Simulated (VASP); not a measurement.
A run of VASP 6.6.1:

Contents of INCAR:

```
SYSTEM = GaP
PREC     = Accurate       ! precision mode
ENCUT    = 520            ! plane-wave cutoff, eV
EDIFF    = 1E-6           ! SCF threshold, eV
ISMEAR   = 0              ! smearing method
SIGMA    = 0.02           ! smearing width, eV
LREAL    = .FALSE.        ! projectors in reciprocal space
LASPH    = .TRUE.         ! aspherical terms in the spheres
NELM     = 80             ! most SCF steps
ALGO     = Normal         ! electronic algorithm
ISIF     = 2              ! what is computed and relaxed
LWAVE    = .FALSE.        ! write WAVECAR
LCHARG   = .FALSE.        ! write CHGCAR
GGA      = PE             ! functional
NBANDS   = 26             ! bands
```

The input KPOINTS:

```
Automatic mesh
0
G
  8 8 6
  0 0 0
```

Contents of POSCAR:

```
GaP
1.0
    2.7525584901      2.7525584901      0.0000000000
   -2.7525584901      2.7525584901      0.0000000000
    0.1167811664      0.1167811664      5.5051169803
Ga P
2 2
Direct
   -0.0027596883      0.0000000000      0.0001001701
    0.4972403117      0.5000000000      0.5001001701
    0.5027596883      0.0000000000      0.7498998299
    0.0027596883      0.5000000000      0.2498998299
```

Potentials or basis: VASP PAW PBE potentials, release 64 (Ga_d, P).

Run with:

```sh
$ cat potpaw_PBE.64/Ga_d/POTCAR potpaw_PBE.64/P/POTCAR > POTCAR
$ mpirun -np 1 vasp_std > vasp.out
```

Hardware: 1 thread of Intel Xeon 6975P-C (shared host).

Estimate the wall time of this run.

It took 3.4 min on 1 thread of Intel Xeon 6975P-C, with other jobs on the host, peak memory 0.35 GiB. Counts: scf iterations 13, k points 130.
